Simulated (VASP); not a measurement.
Set up this calculation in VASP 6.6.1, as the native input.

```
Task                   : single point
Functional             : LDA
Potentials or basis    : VASP PAW LDA potentials, release 64 (Hf_pv, O)
Cutoff                 : 520 eV
k mesh                 : 6 × 6 × 3
Occupations            : gaussian, width 0.05 eV
Spin                   : no spin polarisation
Dipole correction      : no
Further INCAR settings : ALGO = Normal; EDIFF = 1e-07; NBANDS = 56
```

The structure of HfO2 lies in POSCAR:

```
HfO2
1.0
   -2.5575000000     -2.5575000000      0.0000000000
    2.5575000000     -2.5575000000      0.0000000000
    0.0000000000      0.0000000000     14.7300000000
Hf O
4 8
Direct
    0.0000000000      0.0000000000      0.6510947047
    0.5000000000      0.5000000000      0.1302189409
    0.0000000000      0.0000000000      0.3038441955
    0.5000000000      0.5000000000      0.4774694501
    0.5000000000      0.0000000000      0.0434063136
    0.0000000000      0.5000000000      0.2170315682
    0.5000000000      0.0000000000      0.3906568228
    0.0000000000      0.5000000000      0.5642820774
    0.5000000000      0.0000000000      0.2170315682
    0.0000000000      0.5000000000      0.3906568228
    0.5000000000      0.0000000000      0.5642820774
    0.0000000000      0.5000000000      0.0434063136
```

This cell differs from its parent crystal: the distance across one plane changed.

These files were run (other wordings do the same):

INCAR

```
SYSTEM = HfO2
ALGO = Normal
EDIFF = 1E-7
ENCUT = 520
GGA = CA
ISIF = 2
ISMEAR = 0
LASPH = .TRUE.
LCHARG = .FALSE.
LREAL = .FALSE.
LWAVE = .FALSE.
NBANDS = 56
NELM = 60
PREC = Accurate
SIGMA = 0.05
```

KPOINTS

```
k-points
0
G
  6 6 3
  0 0 0
```

Potentials or basis: VASP PAW LDA potentials, release 64 (Hf_pv, O).

The run is started by

```console
$ cat potpaw_LDA.64/Hf_pv/POTCAR potpaw_LDA.64/O/POTCAR > POTCAR
$ mpirun -np 1 vasp_std > vasp.out
```

Results of the run:

- Pressure: -16.5 GPa
- Largest force: 3.834 eV/Å
- Band gap on the k mesh: zero (bands 44 and 45 overlap by 0.44 eV)

Caveat: the cell differs from its parent crystal (the distance across one plane changed); the cell stands under tension; spin-orbit coupling is left out, which moves the levels of the heavy elements; forces of over 1 eV/Å act on the atoms, so gaps and moduli don't describe the material at rest.

Wall time 3.3 min on 1 thread of Intel(R) Xeon(R) 6975P-C (Granite Rapids), with other jobs on the host, peak memory 0.33 GiB.
